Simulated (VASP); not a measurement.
# Mg3Cd5O8 (R-3m) in VASP: further runs

Runs on Mg3Cd5O8. Level: PBEsol. Tasks: single point, relaxation of cell and atoms.

All numbers are computed with VASP 6.6.1; they aren't measurements. Logs are shortened: lines on timing, memory, paths and dates and some standing lists are left out, and cuts for length are marked.

### 1 The cell of the first run

Symmetry: R-3m, No. 166, trigonal system. The conventional cell has a = 6.390 Å, b = 6.390 Å, c = 15.652 Å, α = 90.00°, β = 90.00°, γ = 120.00°. Mg (site symmetry 2/m) has 6 O at 2.26 Å within 3.0 Å. Within 3.0 Å of Cd (site symmetry -3m) lie 6 O at 2.26 Å. Within 3.0 Å of Cd (site symmetry -3m) lie 6 O at 2.26 Å. Cd (site symmetry 2/m) has 6 O at 2.26 Å within 3.0 Å. O (site symmetry m) has 2 Mg at 2.26 Å and 4 Cd at 2.26 Å within 3.0 Å. O (site symmetry 3m) has 3 Mg at 2.26 Å and 3 Cd at 2.26 Å within 3.0 Å.

### 2 Single point, PBEsol

INCAR reads:

```
PREC     = Accurate       # precision mode
ENCUT    = 600            # plane-wave cutoff, eV
EDIFF    = 1E-6           # SCF threshold, eV
ISMEAR   = 0              # smearing method
SIGMA    = 0.1            # smearing width, eV
LREAL    = F              # projectors in reciprocal space
LASPH    = T              # aspherical terms in the spheres
NELM     = 120            # most SCF steps
ALGO     = Normal         # electronic algorithm
ISIF     = 2              # what is computed and relaxed
LWAVE    = F              # write WAVECAR
LCHARG   = T              # write CHGCAR
GGA      = PS             # functional
LELF     = T              # ELF
LVHAR    = T            
NBANDS   = 71             # bands
GGA_COMPAT= F
```

KPOINTS reads:

```
Automatic mesh
0
Gamma
  4 4 4
```

POSCAR reads:

```
Mg3Cd5O8
1.0
   -4.5182500000      4.5182500000      0.0000000000
   -4.5182500000      0.0000000000      4.5182500000
    0.0000000000      4.5182500000      4.5182500000
Mg Cd O
3 5 8
Direct
    0.0000000000      0.0000000000      0.0000000000
    0.5000000000      0.0000000000      0.0000000000
    0.0000000000      0.5000000000      0.0000000000
    0.0000000000      0.0000000000      0.5000000000
    0.5000000000      0.5000000000      0.0000000000
    0.5000000000      0.0000000000      0.5000000000
    0.0000000000      0.5000000000      0.5000000000
    0.5000000000      0.5000000000      0.5000000000
    0.7500000000      0.7500000000      0.7500000000
    0.2500000000      0.7500000000      0.7500000000
    0.7500000000      0.2500000000      0.7500000000
    0.7500000000      0.7500000000      0.2500000000
    0.2500000000      0.2500000000      0.7500000000
    0.2500000000      0.7500000000      0.2500000000
    0.7500000000      0.2500000000      0.2500000000
    0.2500000000      0.2500000000      0.2500000000
```

Potentials or basis: VASP PAW PBE potentials, release 64 (Mg, Cd, O).

On the command line:

```console
$ cat potpaw_PBE.64/Mg/POTCAR potpaw_PBE.64/Cd/POTCAR potpaw_PBE.64/O/POTCAR > POTCAR
$ mpirun -np 1 vasp_std > vasp.out
```

OUTCAR:

```text
PREC = Accurate
   ENCUT = 600
   EDIFF = 1E-6
   ISMEAR = 0
   LREAL = F
   LASPH = T
   NELM = 120
   ISIF = 2
   GGA = PS

 ion  position               nearest neighbor table
   1  0.000  0.000  0.000-  10 2.26  11 2.26  12 2.26  13 2.26  14 2.26  15 2.26   2 3.19   3 3.19
                             4 3.19   4 3.19   6 3.19   7 3.19   3 3.19   5 3.19   7 3.19   2 3.19
   2  0.500  0.000  0.000-   9 2.26  11 2.26  12 2.26  13 2.26  14 2.26  16 2.26   1 3.19   5 3.19
                             6 3.19   4 3.19   6 3.19   8 3.19   3 3.19   5 3.19   8 3.19   1 3.19
   3  0.000  0.500  0.000-   9 2.26  10 2.26  12 2.26  13 2.26  15 2.26  16 2.26   1 3.19   5 3.19
                             7 3.19   4 3.19   7 3.19   8 3.19   1 3.19   2 3.19   4 3.19   2 3.19
   4  0.000  0.000  0.500-   9 2.26  10 2.26  11 2.26  14 2.26  15 2.26  16 2.26   1 3.19   6 3.19
                             7 3.19   1 3.19   2 3.19   3 3.19   3 3.19   7 3.19   8 3.19   2 3.19
   5  0.500  0.500  0.000-   9 2.26  10 2.26  11 2.26  14 2.26  15 2.26  16 2.26   2 3.19   3 3.19
                             8 3.19   6 3.19   7 3.19   8 3.19   1 3.19   2 3.19   6 3.19   1 3.19
   6  0.500  0.000  0.500-   9 2.26  10 2.26  12 2.26  13 2.26  15 2.26  16 2.26   2 3.19   4 3.19
                             8 3.19   1 3.19   2 3.19   5 3.19   5 3.19   7 3.19   8 3.19   1 3.19
   7  0.000  0.500  0.500-   9 2.26  11 2.26  12 2.26  13 2.26  14 2.26  16 2.26   3 3.19   4 3.19
                             8 3.19   1 3.19   3 3.19   5 3.19   1 3.19   4 3.19   6 3.19   5 3.19
   8  0.500  0.500  0.500-  10 2.26  11 2.26  12 2.26  13 2.26  14 2.26  15 2.26   5 3.19   6 3.19
                             7 3.19   2 3.19   3 3.19   5 3.19   2 3.19   4 3.19   6 3.19   3 3.19
   9  0.750  0.750  0.750-   2 2.26   3 2.26   4 2.26   5 2.26   6 2.26   7 2.26
  10  0.250  0.750  0.750-   1 2.26   3 2.26   4 2.26   5 2.26   6 2.26   8 2.26
  11  0.750  0.250  0.750-   1 2.26   2 2.26   4 2.26   5 2.26   7 2.26   8 2.26
  12  0.750  0.750  0.250-   1 2.26   2 2.26   3 2.26   6 2.26   7 2.26   8 2.26
  13  0.250  0.250  0.750-   1 2.26   2 2.26   3 2.26   6 2.26   7 2.26   8 2.26
  14  0.250  0.750  0.250-   1 2.26   2 2.26   4 2.26   5 2.26   7 2.26   8 2.26
  15  0.750  0.250  0.250-   1 2.26   3 2.26   4 2.26   5 2.26   6 2.26   8 2.26
  16  0.250  0.250  0.250-   2 2.26   3 2.26   4 2.26   5 2.26   6 2.26   7 2.26

  LATTYP: Found a face centered cubic cell.
 ALAT       =     9.0365000000

  Lattice vectors:

 A1 = (  -4.5182500000,   4.5182500000,   0.0000000000)
 A2 = (  -4.5182500000,   0.0000000000,   4.5182500000)
 A3 = (   0.0000000000,   4.5182500000,   4.5182500000)

Analysis of symmetry for initial positions (statically):
=====================================================================
 Subroutine PRICEL returns:
 Original cell was already a primitive cell.

 Routine SETGRP: Setting up the symmetry group for a
 face centered cubic supercell.

 Subroutine GETGRP returns: Found 12 space group operations
 (whereof  4 operations were pure point group operations)
 out of a pool of 48 trial point group operations.

The static configuration has the point symmetry C_2h.
 The point group associated with its full space group is D_3d.
[... 149 lines left out ...]
     AMIX     =   0.40;   BMIX     =  1.00
     AMIX_MAG =   1.60;   BMIX_MAG =  1.00
  volume/ion in A,a.u.               =      11.53        77.81
  Fermi-wavevector in a.u.,A,eV,Ry     =   1.394428  2.635087 26.455581  1.944430
  Thomas-Fermi vector in A             =   2.517978
   LORBIT       =      0    0 simple, 1 ext, 2 COOP (PROOUT), +10 PAW based schemes
   GGA     = PS    functional components
   LHFCALC =     F    Hartree Fock is set to
   AEXX    =    0.0000 exact exchange contribution
   IVDW    =     0    specifies the selected vdW correction
   LEPSILON=     F    determine dielectric tensor
   LRPA    =     F    only Hartree local field effects (RPA)
 non-spin polarized calculation
 Gauss-broadening in eV      SIGMA  =   0.10
  energy-cutoff  :      600.00
  volume of cell :      184.48
 maximum number of plane-waves:      6183
 NGX is ok and might be reduce to    54

 number of electron     114.0000014 magnetization

 Free energy of the ion-electron system (eV)
  ---------------------------------------------------
  ext. energy  EPLUGINS =         0.00000000
  ---------------------------------------------------
  free energy    TOTEN  =       -77.92914886 eV

  energy without entropy =      -77.92875202  energy(sigma->0) =      -77.92895044

 E-fermi :   3.2848     XC(G=0): -11.7802

 val. band max:        3.1184184477   @ k =   0.0000   0.0000   0.0000
 cond. band min:       3.4127917185   @ k =   0.0000   0.0000   0.0000
 fundamental gap:      0.2943732708
 Fermi energy:         3.2848023962

 k-point     1 :       0.0000    0.0000    0.0000
  band No.  band energies     occupation
      1     -14.9823      2.00000
      2     -14.1120      2.00000
      3     -14.1120      2.00000
      4     -14.0039      2.00000
      5     -13.9872      2.00000
      6     -13.9872      2.00000
[... 925 lines left out ...]
     68      11.3005      0.00000
     69      11.6766      0.00000
 [bands above 69 left out]

------------------------ aborting loop because EDIFF is reached ----------------------------------------

  FORCE on cell =-STRESS in cart. coord.  units (eV):
  Direction    XX          YY          ZZ          XY          YZ          ZX
  --------------------------------------------------------------------------------------
  -------------------------------------------------------------------------------------
  Total        7.4541596      7.4541596      7.4541596     -0.2654339     -0.2654339     -0.2654339
  in kB       64.7393750     64.7393750     64.7393750     -2.3052937     -2.3052937     -2.3052937
  external PRESSURE =      64.7393750 kB  Pullay stress =       0.0000000 kB

 VOLUME and BASIS-vectors are now :
 -----------------------------------------------------------------------------
  energy-cutoff  :      600.00
  volume of cell :      184.48
      direct lattice vectors                 reciprocal lattice vectors
    -4.518250000  4.518250000  0.000000000    -0.110662314  0.110662314 -0.110662314
    -4.518250000  0.000000000  4.518250000    -0.110662314 -0.110662314  0.110662314
     0.000000000  4.518250000  4.518250000     0.110662314  0.110662314  0.110662314

 POSITION                                       TOTAL-FORCE (eV/Angst)
 -----------------------------------------------------------------------------------
      0.00000      0.00000      0.00000         0.000000      0.000000      0.000000
     -2.25913      2.25913      0.00000        -0.000000      0.000000     -0.000000
     -2.25913      0.00000      2.25913         0.000000      0.000000      0.000000
      0.00000      2.25913      2.25913         0.000000      0.000000      0.000000
     -4.51825      2.25913      2.25913         0.000000     -0.000000      0.000000
     -2.25913      4.51825      2.25913         0.000000     -0.000000      0.000000
[... 8 lines left out ...]
     -4.51825      4.51825      2.25913        -1.253123     -0.000112     -1.253123
     -2.25913      2.25913      2.25913        -0.000112     -1.253123     -1.253123
 -----------------------------------------------------------------------------------
    total drift:                               -0.000000      0.000000      0.000000

  FREE ENERGIE OF THE ION-ELECTRON SYSTEM (eV)
  ---------------------------------------------------
  free  energy   TOTEN  =       -77.9291488572 eV

  energy  without entropy=      -77.9287520162  energy(sigma->0) =      -77.92895044
```

Run time: 8.4 min. Hardware: 1 thread of Oxide Virtual Turin-like, shared host; peak memory 0.45 GiB.

Results:

- Free energy: -77.9291 eV
- Pressure: 6.5 GPa
- Largest force: 2.216 eV/Å
- Band gap on the k mesh: 0.29 eV

Forces on the atoms (eV/Å):
```
Mg   0.000  0.000  0.000
Mg   0.000  0.000  0.000
Mg   0.000  0.000  0.000
Cd   0.000  0.000  0.000
Cd   0.000  0.000  0.000
Cd   0.000  0.000  0.000
Cd   0.000  0.000  0.000
Cd   0.000  0.000  0.000
O    0.000  1.253  1.253
O    1.253  0.000  1.253
O    1.253  1.253  0.000
O   -1.279 -1.279 -1.279
O    1.279  1.279  1.279
O   -1.253 -1.253  0.000
O   -1.253  0.000 -1.253
O    0.000 -1.253 -1.253
```

Levels at points of the mesh, in eV from the valence-band top:
| k point | band 53 | band 54 | band 55 | band 56 | band 57 | band 58 | band 59 | band 60 | band 61 | band 62 |
| --- | --- | --- | --- | --- | --- | --- | --- | --- | --- | --- |
| (0.00, 0.00, 0.00) | -0.80 | -0.80 | -0.76 | 0.00 | 0.00 | 0.29 | 4.53 | 4.55 | 4.55 | 4.55 |
| (0.50, 0.00, 0.00) | -1.23 | -1.08 | -1.03 | -0.88 | -0.86 | 3.06 | 3.19 | 5.78 | 5.87 | 5.88 |
| (0.00, 0.00, 0.50) | -1.22 | -1.22 | -1.20 | -0.73 | -0.73 | 2.96 | 3.33 | 5.91 | 5.96 | 5.96 |
| (0.50, 0.50, 0.00) | -2.02 | -0.98 | -0.96 | -0.92 | -0.07 | 4.03 | 4.04 | 5.61 | 5.67 | 5.77 |

Caveat: the cell stands under pressure; semilocal functionals underestimate gaps, and a narrow one can read as zero; the PAW data sets were made with another functional, which shifts forces and pressure a little.

### 3 Single point, PBEsol

This run uses another cell than the first one, of 11.65 Å³/atom.

INCAR reads:

```
  PREC = Accurate
  ENCUT = 600
  EDIFF = 1E-6
  ISMEAR = 0
  SIGMA = 0.1
  LREAL = F
  LASPH = T
  NELM = 120
  ALGO = Normal
  ISIF = 2
  LWAVE = F
  LCHARG = F
  GGA = PS
  NBANDS = 71
  GGA_COMPAT = F
```

KPOINTS reads:

```
regular mesh
0
Gamma
  4 4 4
```

POSCAR reads:

```
Mg3Cd5O8
1.0
   -4.5228275643      4.5228275643      0.0000000000
   -4.5228275643      0.0000000000      4.5228275643
    0.0223192590      4.5451468234      4.5451468234
Mg Cd O
3 5 8
Direct
    0.0000000000      0.0000000000      0.0000000000
    0.5000000000      0.0000000000      0.0000000000
    0.0000000000      0.5000000000      0.0000000000
    0.0000000000      0.0000000000      0.5000000000
    0.5000000000      0.5000000000      0.0000000000
    0.5000000000      0.0000000000      0.5000000000
    0.0000000000      0.5000000000      0.5000000000
    0.5000000000      0.5000000000      0.5000000000
    0.7499767413      0.7499767413      0.7710288027
    0.2290177147      0.7499767413      0.7710288027
    0.7499767413      0.2290177147      0.7710288027
    0.7597889133      0.7597889133      0.2206332602
    0.2402110867      0.2402110867      0.7793667398
    0.2500232587      0.7709822853      0.2289711973
    0.7709822853      0.2500232587      0.2289711973
    0.2500232587      0.2500232587      0.2289711973
```

Potentials or basis: VASP PAW PBE potentials, release 64 (Mg, Cd, O).

On the command line:

```console
$ cat potpaw_PBE.64/Mg/POTCAR potpaw_PBE.64/Cd/POTCAR potpaw_PBE.64/O/POTCAR > POTCAR
$ mpirun -np 1 vasp_std > vasp.out
```

It took 8.4 min on 1 thread of Oxide Virtual Turin-like, shared host; peak memory 0.46 GiB.

It converged, with:

| Property | Result |
| --- | --- |
| Free energy | -79.0711 eV |
| Pressure | 1.0 GPa |
| Largest force | 0.110 eV/Å |
| Band gap on the k mesh | 0.17 eV |

Forces on the atoms (eV/Å):
```
Mg   0.000  0.000  0.000
Mg   0.000  0.000  0.000
Mg   0.000  0.000  0.000
Cd   0.000  0.000  0.000
Cd   0.000  0.000  0.000
Cd   0.000  0.000  0.000
Cd   0.000  0.000  0.000
Cd   0.000  0.000  0.000
O    0.000  0.078  0.078
O    0.078  0.000  0.078
O    0.078  0.078  0.000
O   -0.028 -0.028 -0.028
O    0.028  0.028  0.028
O   -0.078 -0.078  0.000
O   -0.078  0.000 -0.078
O    0.000 -0.078 -0.078
```

Stress tensor (GPa, compression positive):
```
0.99 0.13 0.13
0.13 0.99 0.13
0.13 0.13 0.99
```

Levels at points of the mesh, in eV from the valence-band top:
| k point | band 54 | band 55 | band 56 | band 57 | band 58 | band 59 | band 60 | band 61 |
| --- | --- | --- | --- | --- | --- | --- | --- | --- |
| (0.00, 0.00, 0.00) | -0.98 | -0.83 | 0.00 | 0.00 | 0.17 | 4.02 | 4.29 | 4.38 |
| (0.50, 0.00, 0.00) | -1.15 | -0.98 | -0.96 | -0.92 | 2.63 | 2.76 | 4.63 | 4.77 |
| (0.50, 0.50, 0.00) | -1.30 | -1.17 | -1.02 | -0.03 | 3.22 | 3.49 | 4.71 | 5.22 |
| (0.00, 0.00, 0.50) | -1.13 | -1.13 | -0.92 | -0.92 | 2.63 | 3.31 | 4.99 | 4.99 |

Caveat: semilocal functionals underestimate gaps, and a narrow one can read as zero; the PAW data sets were made with another functional, which shifts forces and pressure a little.

(Continued in part 2 of 2.)
